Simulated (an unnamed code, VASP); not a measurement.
**Cu3O2: VASP beside the unnamed code**

The input INCAR:

```
SYSTEM = Cu3O2
ALGO     = Normal         ! electronic algorithm
EDIFF    = 1E-7           ! SCF threshold, eV
ENCUT    = 520            ! plane-wave cutoff, eV
GGA      = PE             ! functional
ISIF     = 2              ! what is computed and relaxed
ISMEAR   = 0              ! smearing method
LASPH    = .TRUE.         ! aspherical terms in the spheres
LCHARG   = .FALSE.        ! write CHGCAR
LREAL    = .FALSE.        ! projectors in reciprocal space
LWAVE    = .FALSE.        ! write WAVECAR
NBANDS   = 30             ! bands
NELM     = 80             ! most SCF steps
PREC     = Accurate       ! precision mode
SIGMA    = 0.15           ! smearing width, eV
```

The input KPOINTS:

```
k-points
0
G
  14 14 14
  0 0 0
```

File POSCAR:

```
Cu3O2
1.0
   -2.0333354225      2.0333354225      3.3770500000
    2.0333354225     -2.0333354225      3.3770500000
    2.0333354225      2.0333354225     -3.3770500000
Cu O
3 2
Direct
    0.2500000000      0.7500000000      0.5000000000
    0.7500000000      0.2500000000      0.5000000000
    0.0000000000      0.0000000000      0.0000000000
    0.0000000000      0.5000000000      0.5000000000
    0.5000000000      0.0000000000      0.5000000000
```

Input for the unnamed code:

```yaml
crystal:
  lattice:
    - [-2.0333354225, 2.0333354225, 3.37705]
    - [2.0333354225, -2.0333354225, 3.37705]
    - [2.0333354225, 2.0333354225, -3.37705]
  atoms:
    - { symbol: Cu, position: [0.25, 0.75, 0.5] }
    - { symbol: Cu, position: [0.75, 0.25, 0.5] }
    - { symbol: Cu, position: [0.0, 0.0, 0.0] }
    - { symbol: O, position: [0.0, 0.5, 0.5] }
    - { symbol: O, position: [0.5, 0.0, 0.5] }
basis:
  ecutwfc: 520.0
kpoints:
  mp_grid: { grid: [14, 14, 14] }
hamiltonian:
  xc: pbe
  pseudopotentials: { kind: paw, paw: { folder: soft_1 } }
scf:
  occupations: { method: gaussian, width: 0.15 }
output:
  forces: true
  stress: true
  eigenvalues: true
```

Alike in both runs: task single point; functional PBE; k mesh 14 × 14 × 14; occupations gaussian, width 0.15 eV; no spin polarisation.

|  | VASP | unnamed code |
| --- | --- | --- |
| version | VASP 6.6.1 | unnamed code |
| potentials or method | VASP PAW PBE potentials, release 64 (Cu, O) | scalar-relativistic, plane waves, PAW |
| plane-wave cutoff (eV) | 520 | 520 |
| valence electrons in the cell | 45 | 69 |

|  | VASP | unnamed code | unnamed code less VASP |
| --- | --- | --- | --- |
| gap on the k mesh at the Fermi level (eV) | none | none | - |
| pressure (GPa) | 27.0 | 25.8 | -1.17 |
| traceless stress, the component that is largest in VASP (GPa) | 37.92 | 36.20 | -1.719 |

A gap of «none» marks a metal or a gap that the smearing closes. The functional is the same, so the differences come from potentials, cutoffs and numerics. VASP's potentials hold 45 valence electrons a cell and the unnamed code's 69, so a difference there can come from the potentials and not from the codes.

Cost of the runs:

- unnamed code: 14 s of wall time on 4 threads of an Arm Neoverse V2, started by `dft run input.yaml --threads 4 --pin off --max-ram 8192MiB --backend cpu --events-out ev --progress --plain --runs-dir out`.

Each run was timed once on a shared host, so it is rough. A time includes anything else that the run computed. The unnamed code was a development build. These times show the scale of the cost.
